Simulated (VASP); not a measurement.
Here is a VASP 6.6.1 calculation.

The input POSCAR:

```
W
1.0
   -1.5772470000      1.5772470000      1.5772470000
    1.5772470000     -1.5772470000      1.5772470000
    1.5772470000      1.5772470000     -1.5772470000
W
1
Direct
    0.0000000000      0.0000000000      0.0000000000
```

File INCAR.step1:

```
  ALGO = Normal
  EDIFF = 1E-5
  ENCUT = 550
  GGA = PE
  GGA_COMPAT = False
  ISMEAR = -1
  LASPH = True
  LCHARG = False
  LREAL = False
  LWAVE = True
  NBANDS = 13
  NELM = 120
  PREC = Accurate
  SIGMA = 0.05
```

INCAR.step2

```
  ALGO = Normal
  EDIFF = 1E-6
  ENCUT = 550
  GGA_COMPAT = False
  ISIF = 2
  ISMEAR = -1
  ISTART = 1
  LASPH = True
  LCHARG = True
  LELF = True
  LMIXTAU = True
  LREAL = False
  LVHAR = True
  LWAVE = False
  METAGGA = R2SCAN
  NBANDS = 13
  NELM = 120
  PREC = Accurate
  SIGMA = 0.05
```

KPOINTS

```
k-points
0
Gamma
  13 13 13
```

Potentials or basis: VASP PAW PBE potentials, release 64 (W_sv).

Run with:

```bash
$ cat potpaw_PBE.64/W_sv/POTCAR > POTCAR
$ cp INCAR.step1 INCAR
$ mpirun -np 1 vasp_std > vasp.out
$ cp INCAR.step2 INCAR
$ mpirun -np 1 vasp_std > vasp.out
```

(1) Estimate the pressure.

(2) Estimate the band gap on the k mesh.

Answers

(1) 5.4 GPa.

(2) zero (bands 7 and 8 overlap by 6.02 eV).

Caveat: the cell stands under pressure; the PAW data sets were made with another functional, which shifts forces and pressure a little; spin-orbit coupling is left out, which moves the levels of the heavy elements.

Cost: the r2SCAN single point behind this took 64 s on one MPI rank of Intel Xeon 8481C. The host was shared with other jobs.
